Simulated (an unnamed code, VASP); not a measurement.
# Pt3Br: VASP beside the unnamed code

```
CELL_PARAMETERS angstrom
0.00000 3.24313 3.24313
3.24313 0.00000 3.24313
3.24313 3.24313 0.00000
ATOMIC_POSITIONS crystal
Pt 0.50000 0.50000 0.50000
Pt 0.25000 0.25000 0.25000
Pt 0.75000 0.75000 0.75000
Br 0.00000 0.00000 0.00000
```

Alike in both runs: functional PBE; k mesh 12 × 12 × 12; occupations gaussian, width 0.1 eV; no spin polarisation.

The unnamed code relaxed the structure, and its values are those at the end. VASP's run is a single point on that final structure, the one shown.

|  | VASP | unnamed code |
| --- | --- | --- |
| version | VASP 6.6.1 | unnamed code |
| potentials or method | VASP PAW PBE potentials, release 64 (Pt, Br) | scalar-relativistic, plane waves, PAW |
| plane-wave cutoff (eV) | 500 | 420 |
| valence electrons in the cell | 37 | 61 |

VASP gave:

```
gap on the k mesh at the Fermi level (eV) : none
pressure (GPa)                            : -0.2
```

**Question.** Estimate the unnamed code's values.

**Answer.** gap on the k mesh at the Fermi level (eV): none; pressure (GPa): 0.0.

A gap of «none» marks a metal or a gap that the smearing closes. The functional is the same, so the differences come from potentials, cutoffs and numerics. VASP's potentials hold 37 valence electrons a cell and the unnamed code's 61, so a difference there can come from the potentials and not from the codes.

Spin-orbit coupling is off throughout.

Time and hardware:

|  | VASP | unnamed code |
| --- | --- | --- |
| wall time | not given | 22 s |
| run on | 1 core | 1 thread |
| processor | Intel Xeon 8259CL | Arm Neoverse V1 |
| launch command | `mpirun -np 1 vasp_std > vasp.out` | `dft run input.yaml --threads 1 --pin off --max-ram 2560MiB --backend cpu --events-out ev --progress --plain --runs-dir out` |

Each run was timed once on a host shared with other jobs, which can slow it. The unnamed code's time covers its whole relaxation, of 2 steps. The unnamed code was a development build. These times show the scale of the cost.
